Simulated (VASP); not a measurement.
The system is Tb2GeO.

```
Tb Ge O
1.0
    -2.71508    2.71508    2.66786
     2.71508   -2.71508    2.66786
     2.71508    2.71508   -2.66786
Tb Ge O
2 1 1
Direct
  0.50000 0.50000 0.00000
  0.25000 0.75000 0.50000
  0.00000 0.00000 0.00000
  0.75000 0.25000 0.50000
```

The cell was built from a structure type or drawn by symmetry, and may not be a known phase.

- Program: VASP 6.6.1
- Task: relaxation of cell and atoms
- Functional: PBE
- Potentials or basis: VASP PAW PBE potentials, release 64 (Tb_3, Ge_d, O), 4f in core
- Cutoff: 600 eV
- k mesh: 4 × 4 × 4
- Occupations: gaussian, width 0.15 eV
- Spin: no spin polarisation

At the start: pressure 4.4 GPa; volume 19.67 Å³/atom.

Problem. How do energy, volume and symmetry change on relaxing?

Solution. Over 5 steps the energy falls by 50.4 meV/atom and the volume is 22.35 Å³/atom (+13.7 %); space group I-4m2 (No. 119, to 0.1 Å) before and after.

The path:
```csv
step,energy change (eV),largest force (eV/Å),pressure (GPa),volume (Å³)
1,0.0000,0.0000,4.39,78.67
2,-0.1134,0.0000,-0.14,84.95
3,-0.1182,0.0000,-1.27,86.89
4,-0.1970,0.0000,-0.32,88.90
5,-0.2015,0.0000,0.02,89.41
```

Final structure:
```yaml
crystal:
  lattice:
    - [-2.93119, 2.93119, 2.60151]
    - [2.93119, -2.93119, 2.60151]
    - [2.93119, 2.93119, -2.60151]
  atoms:
    - { symbol: Tb, position: [0.50000, 0.50000, 0.00000] }
    - { symbol: Tb, position: [0.25000, 0.75000, 0.50000] }
    - { symbol: Ge, position: [0.00000, 0.00000, 0.00000] }
    - { symbol: O, position: [0.75000, 0.25000, 0.50000] }
```

Caveat: the k points lie up to 0.40 Å⁻¹ apart in the final cell, too coarse for converged energies and pressures of a metal; the run has no spin polarisation.

Time and hardware: the PBE cell relaxation behind this (4 atoms in its input) took 88 s of wall time on one MPI rank of Intel Xeon 6975P-C (Granite Rapids). Command: `mpirun -np 1 vasp_std > vasp.out`. The host was shared, so the time is rough.
